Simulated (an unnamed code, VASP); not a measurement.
# FeNi3 in VASP and in the unnamed code

The input INCAR:

```
PREC     = Accurate       # precision mode
ENCUT    = 520            # plane-wave cutoff, eV
EDIFF    = 1E-6           # SCF threshold, eV
ISMEAR   = 0              # smearing method
SIGMA    = 0.1            # smearing width, eV
LREAL    = F              # projectors in reciprocal space
LASPH    = T              # aspherical terms in the spheres
NELM     = 150            # most SCF steps
ALGO     = Fast           # electronic algorithm
ISIF     = 2              # what is computed and relaxed
LWAVE    = F              # write WAVECAR
LCHARG   = T              # write CHGCAR
ISPIN    = 2              # spin polarisation
MAGMOM   = 3.2 0.75 0.75 0.75 # initial moments
LORBIT   = 11             # projections on sites
LMAXMIX  = 4              # l up to which the mixer works
GGA      = PE             # functional
LELF     = T              # ELF
LVHAR    = T            
NBANDS   = 31             # bands
```

File KPOINTS:

```
regular mesh
0
Gamma
  12 12 12
```

Contents of POSCAR:

```
FeNi3
1.0
    3.3958610139      0.0000000000      0.0000000000
    0.0000000000      3.3958610139      0.0000000000
    0.0000000000      0.0000000000      3.3958610139
Fe Ni
1 3
Direct
    0.0000000000      0.0000000000      0.0000000000
    0.0000000000      0.5000000000      0.5000000000
    0.5000000000      0.0000000000      0.5000000000
    0.5000000000      0.5000000000      0.0000000000
```

Input for the unnamed code:

```yaml
crystal:
  lattice:
    - [3.3958610139, 0.0, 0.0]
    - [0.0, 3.3958610139, 0.0]
    - [0.0, 0.0, 3.3958610139]
  atoms:
    - { symbol: Fe, position: [0.0, 0.0, 0.0], spin: 3.2 }
    - { symbol: Ni, position: [0.0, 0.5, 0.5], spin: 0.75 }
    - { symbol: Ni, position: [0.5, 0.0, 0.5], spin: 0.75 }
    - { symbol: Ni, position: [0.5, 0.5, 0.0], spin: 0.75 }
basis:
  ecutwfc: 420
kpoints:
  mp_grid: { grid: [12, 12, 12] }
hamiltonian:
  xc: pbe
scf:
  occupations: { method: gaussian, width: 0.1 }
output:
  forces: true
  stress: true
  eigenvalues: true
  populations: true
magnetization:
  spin_polarized: true
```

Alike in both runs: task single point; functional PBE; k mesh 12 × 12 × 12; occupations gaussian, width 0.1 eV; collinear spin.

```csv
,VASP,unnamed code
version,VASP 6.6.1,unnamed code
potentials or method,"VASP PAW PBE potentials, release 64 (Fe, Ni)","scalar-relativistic, plane waves, PAW"
plane-wave cutoff (eV),520,420
valence electrons in the cell,38,70
```

```csv
,VASP,unnamed code,unnamed code less VASP
gap on the k mesh at the Fermi level (eV),none,none,-
net moment per atom (μB),1.16,1.17,+0.009
size of the moment on the site where the two differ most (μB),0.62,0.68,+0.064
```

Site moments also hang on the region over which each program counts them. A gap of «none» marks a metal or a gap that the smearing closes. VASP's potentials hold 38 valence electrons a cell and the unnamed code's 70, so a difference there can come from the potentials and not from the codes.

Time and hardware:

- unnamed code: 19 s of wall time on 1 thread of an Intel Xeon Platinum 8559C (Emerald Rapids), started by `dft run input.yaml --threads 1 --pin off --max-ram 2560MiB --backend cpu --events-out ev --progress --plain --runs-dir out`.

Each time is that of a single run on a host shared with other jobs, which can slow it. A run may also have computed things that aren't shown. The unnamed code was a development build. These times show the scale of the cost.
